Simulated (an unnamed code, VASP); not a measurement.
Two plane-wave programs on RuRh2

```
Ru Rh
1.0
     2.72073    0.00000    0.00000
     0.00000    2.72073    0.00000
     0.00000    0.00000    6.11236
Ru Rh
1 2
Direct
  0.00000 0.00000 0.00000
  0.50000 0.50000 0.70684
  0.50000 0.50000 0.29316
```

Change from the starting cell: species swapped into the FeSi2 type (P4/mmm, No. 123).

Alike in both runs: functional PBE; k mesh 6 × 6 × 4; occupations gaussian, width 0.1 eV; no spin polarisation.

The unnamed code relaxed the structure, and its values are those at the end. VASP's run is a single point on that final structure, the one shown.

```csv
,VASP,unnamed code
version,VASP 6.6.1,unnamed code
potentials or method,"VASP PAW PBE potentials, release 64 (Ru_pv, Rh_pv)","scalar-relativistic, plane waves, PAW"
plane-wave cutoff (eV),520,420
valence electrons in the cell,44,50
```

```tsv
	VASP	unnamed code	unnamed code less VASP
gap on the k mesh at the Fermi level (eV)	none	none	-
pressure (GPa)	0.1	0.1	-0.04
rms of the force components (eV/Å)	0.008	0.008	+0.0003
```

A gap of «none» marks a metal or a gap that the smearing closes. VASP's potentials hold 44 valence electrons a cell and the unnamed code's 50, so a difference there can come from the potentials and not from the codes.

The k mesh is coarse, so the values compare programs but aren't converged.

How long it took:

|  | unnamed code | VASP |
| --- | --- | --- |
| wall time | 21 s | not given |
| run on | 1 thread | 1 core |
| processor | Arm Neoverse V1 | AMD EPYC 7R13 (Zen 3) |
| launch command | `dft run input.yaml --threads 1 --pin off --max-ram 2560MiB --backend cpu --events-out ev --progress --plain --runs-dir out` | `mpirun -np 1 vasp_std > vasp.out` |

Each run was timed once on a shared host, so it is rough. The unnamed code's time covers its whole relaxation, of 10 steps. The unnamed code was a development build. These times show the scale of the cost.
